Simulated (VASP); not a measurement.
A run of VASP 6.6.1:

INCAR

```
SYSTEM = Ru2Rh
PREC = Accurate
ENCUT = 600
EDIFF = 1E-6
ISMEAR = -1
SIGMA = 0.1
LREAL = .FALSE.
LASPH = .TRUE.
NELM = 60
ALGO = Normal
ISIF = 3
LWAVE = .FALSE.
LCHARG = .FALSE.
GGA = PS
IBRION = 2
NSW = 60
EDIFFG = -0.01
```

File KPOINTS:

```
regular mesh
0
G
  7 7 7
  0 0 0
```

Contents of POSCAR:

```
Ru2Rh
1.0
   -2.7068164900      2.7068164900      2.3649162300
    2.7068164900     -2.7068164900      2.3649162300
    2.7068164900      2.7068164900     -2.3649162300
Rh Ru
2 4
Direct
    0.2500000000      0.2500000000      0.0000000000
    0.7500000000      0.7500000000      0.0000000000
    0.6660000000      0.1660000000      0.8320000000
    0.1660000000      0.3340000000      0.5000000000
    0.3340000000      0.8340000000      0.1680000000
    0.8340000000      0.6660000000      0.5000000000
```

Potentials or basis: VASP PAW PBE potentials, release 64 (Rh_pv, Ru_pv).

The run is started by

```sh
$ cat potpaw_PBE.64/Rh_pv/POTCAR potpaw_PBE.64/Ru_pv/POTCAR > POTCAR
$ mpirun -np 1 vasp_std > vasp.out
```

Hardware: 1 thread of Intel(R) Xeon(R) Platinum 8259CL CPU @ 2.50GHz (Skylake/Cascade Lake), on a shared host.

Task: How long does it take, and how much memory?

Result: Run time: 36 min on 1 thread of Intel(R) Xeon(R) Platinum 8259CL CPU @ 2.50GHz (Skylake/Cascade Lake) (shared host), peak memory 0.31 GiB. Counts: scf iterations 207, k points 40, ion steps 23.
